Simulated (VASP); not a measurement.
# YSb2 (C222) in VASP: single point with PBE

Aim: the single point of YSb2 with PBE.

Everything below comes from runs of VASP 6.6.1. Logs are shortened: lines on timing, memory, paths and dates and some standing lists are left out, and cuts for length are marked.

## 1. The cell of the first run

The structure is orthorhombic, space group C222 (No. 21). Conventional cell: a = 3.603 Å, b = 6.370 Å, c = 7.516 Å, α = 90.00°, β = 90.00°, γ = 90.00°. Sb (site symmetry 2) has 4 Y at 3.06 to 3.98 Å and 10 Sb at 3.17 to 4.12 Å within 4.2 Å. Within 4.0 Å of Y (site symmetry 222) lie 8 Sb at 3.06 to 3.98 Å and 6 Y at 3.60 to 3.66 Å.

## 2. Single point, PBE

INCAR

```
SYSTEM = YSb2
PREC = Accurate ; ENCUT = 500
EDIFF = 1E-6 ; ISMEAR = -1
SIGMA = 0.05 ; LREAL = .False.
LASPH = .True. ; NELM = 120
ALGO = Normal ; ISIF = 2
LWAVE = .False. ; LCHARG = .True.
GGA = PE ; LELF = .True.
LVHAR = .True. ; NBANDS = 18
GGA_COMPAT = .False.
```

KPOINTS

```
Automatic mesh
0
Gamma
  5 5 2
  0 0 0
```

POSCAR

```
YSb2
1.0
    1.8012540000     -3.1850150000      0.0000000000
    1.8012540000      3.1850150000      0.0000000000
    0.0000000000      0.0000000000      7.5164550000
Sb Y
2 1
Direct
    0.0000000000      0.5000000000      0.3262350000
    0.5000000000      0.0000000000      0.6737650000
    0.0000000000      0.0000000000      0.0000000000
```

Potentials or basis: VASP PAW PBE potentials, release 64 (Sb, Y_sv).

On the command line:

```console
cat potpaw_PBE.64/Sb/POTCAR potpaw_PBE.64/Y_sv/POTCAR > POTCAR
mpirun -np 1 vasp_std > vasp.out
```

OUTCAR:

```text
SYSTEM = YSb2
   PREC = Accurate
   ENCUT = 500
   EDIFF = 1E-6
   ISMEAR = -1
   LREAL = .False.
   LASPH = .True.
   NELM = 120
   ISIF = 2
   GGA = PE

 ion  position               nearest neighbor table
   1  0.000  0.500  0.326-   3 3.06   3 3.06   2 3.17   2 3.17   3 3.98   3 3.98
   2  0.500  0.000  0.674-   3 3.06   3 3.06   1 3.17   1 3.17   3 3.98   3 3.98
   3  0.000  0.000  0.000-   1 3.06   2 3.06   1 3.06   2 3.06   1 3.98   2 3.98   1 3.98   2 3.98

  LATTYP: Found a base centered orthorhombic cell.
 ALAT       =     3.6025080000
 B/A-ratio  =     1.7682209172
 C/A-ratio  =     2.0864506061

  Lattice vectors:

 A1 = (   1.8012540000,  -3.1850150000,   0.0000000000)
 A2 = (   1.8012540000,   3.1850150000,   0.0000000000)
 A3 = (   0.0000000000,   0.0000000000,   7.5164550000)

Analysis of symmetry for initial positions (statically):
=====================================================================
 Subroutine PRICEL returns:
 Original cell was already a primitive cell.

 Routine SETGRP: Setting up the symmetry group for a
 base centered orthorhombic supercell.

 Subroutine GETGRP returns: Found  4 space group operations
 (whereof  4 operations were pure point group operations)
 out of a pool of  8 trial point group operations.

The static configuration has the point symmetry D_2 .

Analysis of symmetry for dynamics (positions and initial velocities):
=====================================================================
 Subroutine PRICEL returns:
 Original cell was already a primitive cell.

 Routine SETGRP: Setting up the symmetry group for a
 base centered orthorhombic supercell.

 Subroutine GETGRP returns: Found  4 space group operations
 (whereof  4 operations were pure point group operations)
 out of a pool of  8 trial point group operations.

The dynamic configuration has the point symmetry D_2 .

 Subroutine INISYM returns: Found  4 space group operations
 (whereof  4 operations are pure point group operations),
 and found     1 'primitive' translations

----------------------------------------------------------------------------------------

                                     Primitive cell

  volume of cell :      86.2441

  direct lattice vectors                    reciprocal lattice vectors
     1.801254000 -3.185015000  0.000000000     0.277584394 -0.156985132  0.000000000
     1.801254000  3.185015000  0.000000000     0.277584394  0.156985132  0.000000000
     0.000000000  0.000000000  7.516455000     0.000000000  0.000000000  0.133041440

  length of vectors
     3.659075911  3.659075911  7.516455000     0.318900341  0.318900341  0.133041440

  position of ions in fractional coordinates (direct lattice)
     0.000000000  0.500000000  0.326235000
     0.500000000  0.000000000  0.673765000
     0.000000000  0.000000000  0.000000000

  ion indices of the primitive-cell ions
   primitive index   ion index
                 1           1
                 2           2
                 3           3

----------------------------------------------------------------------------------------

 KPOINTS: Automatic mesh

Automatic generation of k-mesh.
 Grid dimensions read from file:
 generate k-points for:    5    5    2

 Generating k-lattice:

  Cartesian coordinates                     Fractional coordinates (reciprocal lattice)
     0.055516879 -0.031397026  0.000000000     0.200000000  0.000000000  0.000000000
     0.055516879  0.031397026  0.000000000     0.000000000  0.200000000  0.000000000
     0.000000000  0.000000000  0.066520720     0.000000000  0.000000000  0.500000000

  Length of vectors
     0.063780068  0.063780068  0.066520720

  Shift w.r.t. Gamma in fractional coordinates (k-lattice)
     0.000000000  0.000000000  0.000000000

 Subroutine IBZKPT returns following result:
 ===========================================

 Found     18 irreducible k-points:

 Following reciprocal coordinates:
            Coordinates               Weight
  0.000000  0.000000  0.000000      1.000000
  0.200000  0.000000  0.000000      4.000000
  0.400000  0.000000  0.000000      4.000000
  0.200000  0.200000  0.000000      2.000000
  0.400000  0.200000  0.000000      4.000000
 -0.400000  0.200000  0.000000      4.000000
[... 10 lines left out ...]
  0.400000  0.400000  0.500000      2.000000
 -0.400000  0.400000  0.500000      2.000000
   k-points           NKPTS =     18   k-points in BZ     NKDIM =     18   number of bands    NBANDS=     18
   number of dos      NEDOS =    301   number of ions     NIONS =      3
   total plane-waves  NPLWV =  43904
   dimension x,y,z NGX =    28 NGY =   28 NGZ =   56
   dimension x,y,z NGXF=    56 NGYF=   56 NGZF=  112
   ions per type =               2   1
   NGX,Y,Z   is equivalent  to a cutoff of  12.72, 12.72, 12.39 a.u.
   NGXF,Y,Z  is equivalent  to a cutoff of  25.44, 25.44, 24.77 a.u.
 SYSTEM =  YSb2
   PREC   = accura    normal or accurate (medium, high low for compatibility)
   ISTART =      0    job   : 0-new  1-cont  2-samecut
   ICHARG =      2    charge: 1-file 2-atom 10-const
   ISPIN  =      1    spin polarized calculation?
   LNONCOLLINEAR =      F non collinear calculations
   LSORBIT =      F    spin-orbit coupling
   LASPH  =      T    aspherical Exc in radial PAW
   ENCUT  =  500.0 eV  36.75 Ry    6.06 a.u.   6.67  6.67 13.70*2*pi/ulx,y,z
   NELM   =    120;   NELMIN=  2; NELMDL= -5     # of ELM steps
   EDIFF  = 0.1E-05   stopping-criterion for ELM
   LREAL  =      F    real-space projection
   EDIFFG = 0.1E-04   stopping-criterion for IOM
   NSW    =      0    number of steps for IOM
   IBRION =     -1    ionic relax: 0-MD 1-quasi-New 2-CG
   NFREE  =      0    steps in history (QN), initial steepest desc. (CG)
   ISIF   =      2    stress and relaxation
   ISYM   =      2    0-nonsym 1-usesym 2-fastsym
   POTIM  = 0.5000    time-step for ionic-motion
   TEBEG  =    0.0;   TEEND  =   0.0 temperature during run
   PSTRESS=    0.0 pullay stress
   NELECT =      21.0000    total number of electrons
   NUPDOWN=      -1.0000    fix difference up-down
   EMIN   =  10.00;   EMAX   =-10.00  energy-range for DOS
   EFERMI =   0.00;   METHOD = LEGACY
   ISMEAR =    -1;   SIGMA  =   0.05  broadening in eV -4-tet -1-fermi 0-gaus
   EFERMI_NEDOS =   21; number of points for ismear=-14 and -15
   IALGO  =     38    algorithm
   IMIX   =      4    mixing-type and parameters
     AMIX     =   0.40;   BMIX     =  1.00
     AMIX_MAG =   1.60;   BMIX_MAG =  1.00
  volume/ion in A,a.u.               =      28.75       194.00
  Fermi-wavevector in a.u.,A,eV,Ry     =   1.022284  1.931836 14.218958  1.045064
  Thomas-Fermi vector in A             =   2.155955
   LORBIT       =      0    0 simple, 1 ext, 2 COOP (PROOUT), +10 PAW based schemes
   GGA     = PE    functional components
   LHFCALC =     F    Hartree Fock is set to
   AEXX    =    0.0000 exact exchange contribution
   IVDW    =     0    specifies the selected vdW correction
   LEPSILON=     F    determine dielectric tensor
   LRPA    =     F    only Hartree local field effects (RPA)
 non-spin polarized calculation
  energy-cutoff  :      500.00
  volume of cell :       86.24
 maximum number of plane-waves:      2216
   NGX = 13   NGY = 13   NGZ = 27

 number of electron      21.0000001 magnetization

 Free energy of the ion-electron system (eV)
  ---------------------------------------------------
  ext. energy  EPLUGINS =         0.00000000
  ---------------------------------------------------
  free energy    TOTEN  =       -15.31244165 eV

  energy without entropy =      -15.27939475  energy(sigma->0) =      -15.29591820

 E-fermi :   6.1989     XC(G=0):  -9.8979

 val. band max:        6.1781342183   @ k =   0.4000   0.0000   0.0000
 cond. band min:       6.2418438247   @ k =   0.2000   0.0000   0.0000
 fundamental gap:      0.0637096064
 Fermi energy:         6.1989052997

 k-point     1 :       0.0000    0.0000    0.0000
  band No.  band energies     occupation
      1     -36.3508      2.00000
      2     -16.4493      2.00000
      3     -16.1864      2.00000
      4     -16.1720      2.00000
      5      -5.2493      2.00000
      6      -2.9901      2.00000
[... 10 lines left out ...]
     17      11.9799      0.00000
     18      12.2007      0.00000

 k-point     2 :       0.2000    0.0000    0.0000
  band No.  band energies     occupation
      1     -36.3377      2.00000
      2     -16.4227      2.00000
      3     -16.3154      2.00000
      4     -16.2158      2.00000
      5      -4.6825      2.00000
      6      -2.5971      2.00000
[... 10 lines left out ...]
     17      10.9708      0.00000
     18      12.4499      0.00000

 k-point     3 :       0.4000    0.0000    0.0000
  band No.  band energies     occupation
      1     -36.3165      2.00000
      2     -16.5334      2.00000
      3     -16.3790      2.00000
      4     -16.2687      2.00000
      5      -3.1492      2.00000
      6      -1.9568      2.00000
[... 10 lines left out ...]
     17      11.0085      0.00000
     18      11.5018      0.00000

 k-point     4 :       0.2000    0.2000    0.0000
  band No.  band energies     occupation
      1     -36.3202      2.00000
      2     -16.4638      2.00000
      3     -16.3887      2.00000
      4     -16.2902      2.00000
      5      -3.5680      2.00000
      6      -2.0199      2.00000
[... 10 lines left out ...]
     17      10.5133      0.00000
     18      12.7667      0.00000

 k-point     5 :       0.4000    0.2000    0.0000
  band No.  band energies     occupation
      1     -36.3105      2.00000
      2     -16.5236      2.00000
      3     -16.3698      2.00000
      4     -16.3558      2.00000
      5      -2.2768      2.00000
      6      -1.9773      2.00000
[... 10 lines left out ...]
     17      11.3358      0.00000
     18      11.6901      0.00000

 k-point     6 :      -0.4000    0.2000    0.0000
  band No.  band energies     occupation
      1     -36.3220      2.00000
      2     -16.4556      2.00000
      3     -16.3856      2.00000
      4     -16.2881      2.00000
      5      -3.7590      2.00000
      6      -1.9885      2.00000
[... 10 lines left out ...]
     17      11.5196      0.00000
     18      11.9274      0.00000

 k-point     7 :      -0.2000    0.2000    0.0000
  band No.  band energies     occupation
      1     -36.3388      2.00000
      2     -16.4212      2.00000
      3     -16.3230      2.00000
      4     -16.2012      2.00000
      5      -4.7383      2.00000
      6      -2.6177      2.00000
[... 10 lines left out ...]
     17      11.7555      0.00000
     18      12.1243      0.00000

 k-point     8 :       0.4000    0.4000    0.0000
  band No.  band energies     occupation
      1     -36.3122      2.00000
      2     -16.5241      2.00000
      3     -16.3622      2.00000
      4     -16.3493      2.00000
      5      -2.8678      2.00000
      6      -1.4854      2.00000
[... 10 lines left out ...]
     17      11.0286      0.00000
     18      12.1626      0.00000
[... 103 lines left out ...]
     17      10.8217      0.00000
     18      12.0380      0.00000

 k-point    14 :       0.4000    0.2000    0.5000
  band No.  band energies     occupation
      1     -36.3105      2.00000
      2     -16.5235      2.00000
      3     -16.3699      2.00000
      4     -16.3558      2.00000
      5      -2.3306      2.00000
      6      -1.8974      2.00000
[... 10 lines left out ...]
     17      11.6989      0.00000
     18      12.3536      0.00000

 k-point    15 :      -0.4000    0.2000    0.5000
  band No.  band energies     occupation
      1     -36.3220      2.00000
      2     -16.4555      2.00000
      3     -16.3858      2.00000
      4     -16.2881      2.00000
      5      -3.6992      2.00000
      6      -2.1116      2.00000
[... 10 lines left out ...]
     17      10.8697      0.00000
     18      12.5131      0.00000

 k-point    16 :      -0.2000    0.2000    0.5000
  band No.  band energies     occupation
      1     -36.3388      2.00000
      2     -16.4215      2.00000
      3     -16.3229      2.00000
      4     -16.2012      2.00000
      5      -4.5885      2.00000
      6      -2.9746      2.00000
[... 10 lines left out ...]
     17      10.1626      0.00000
     18      12.0889      0.00000

 k-point    17 :       0.4000    0.4000    0.5000
  band No.  band energies     occupation
      1     -36.3122      2.00000
      2     -16.5241      2.00000
      3     -16.3624      2.00000
      4     -16.3493      2.00000
      5      -2.9594      2.00000
      6      -1.3019      2.00000
[... 10 lines left out ...]
     17      11.5426      0.00000
     18      11.5712      0.00000

 k-point    18 :      -0.4000    0.4000    0.5000
  band No.  band energies     occupation
      1     -36.3193      2.00000
      2     -16.5355      2.00000
      3     -16.3753      2.00000
      4     -16.2482      2.00000
      5      -3.5655      2.00000
      6      -1.7049      2.00000
[... 10 lines left out ...]
     17      10.6776      0.00000
     18      11.4463      0.00000

------------------------ aborting loop because EDIFF is reached ----------------------------------------

  FORCE on cell =-STRESS in cart. coord.  units (eV):
  Direction    XX          YY          ZZ          XY          YZ          ZX
  --------------------------------------------------------------------------------------
  -------------------------------------------------------------------------------------
  Total       -0.0935732      0.0037429     -0.4397952      0.0000000      0.0000000      0.0000000
  in kB       -1.7383315      0.0695331     -8.1701785      0.0000000      0.0000000      0.0000000
  external PRESSURE =      -3.2796590 kB  Pullay stress =       0.0000000 kB

 VOLUME and BASIS-vectors are now :
 -----------------------------------------------------------------------------
  energy-cutoff  :      500.00
  volume of cell :       86.24
      direct lattice vectors                 reciprocal lattice vectors
     1.801254000 -3.185015000  0.000000000     0.277584394 -0.156985132  0.000000000
     1.801254000  3.185015000  0.000000000     0.277584394  0.156985132  0.000000000
     0.000000000  0.000000000  7.516455000     0.000000000  0.000000000  0.133041440

 POSITION                                       TOTAL-FORCE (eV/Angst)
 -----------------------------------------------------------------------------------
      0.90063      1.59251      2.45213        -0.000000     -0.000000     -0.209762
      0.90063     -1.59251      5.06432         0.000000      0.000000      0.209762
      0.00000      0.00000      0.00000         0.000000      0.000000      0.000000
 -----------------------------------------------------------------------------------
    total drift:                               -0.000000      0.000000      0.000000

  FREE ENERGIE OF THE ION-ELECTRON SYSTEM (eV)
  ---------------------------------------------------
  free  energy   TOTEN  =       -15.3124416494 eV

  energy  without entropy=      -15.2793947495  energy(sigma->0) =      -15.29591820
```

Run time: 27 s. Hardware: 1 thread of Intel Xeon Platinum 8259CL at 2.50GHz (Skylake/Cascade Lake), shared host; peak memory 0.21 GiB.

What came out:

* Free energy: -15.3124 eV
* Pressure: -0.3 GPa
* Largest force: 0.210 eV/Å
* Band gap on the k mesh: zero (an odd number of electrons rules out a gap without spin polarisation)

Forces in eV/Å, atoms in the order of the input:
```
Sb   0.000  0.000 -0.210
Sb   0.000  0.000  0.210
Y    0.000  0.000  0.000
```

Stress tensor (GPa, compression positive):
```
-0.17  0.00  0.00
 0.00  0.01  0.00
 0.00  0.00 -0.82
```

Caveat: the k points lie up to 0.42 Å⁻¹ apart, too coarse for converged energies and pressures of a metal; spin-orbit coupling is left out, which moves the levels of the heavy elements; an odd number of electrons without spin polarisation forces a metal; a magnetic or distorted state may lie lower.

The gap in the log of VASP goes by the Fermi energy; the results here count the filled bands.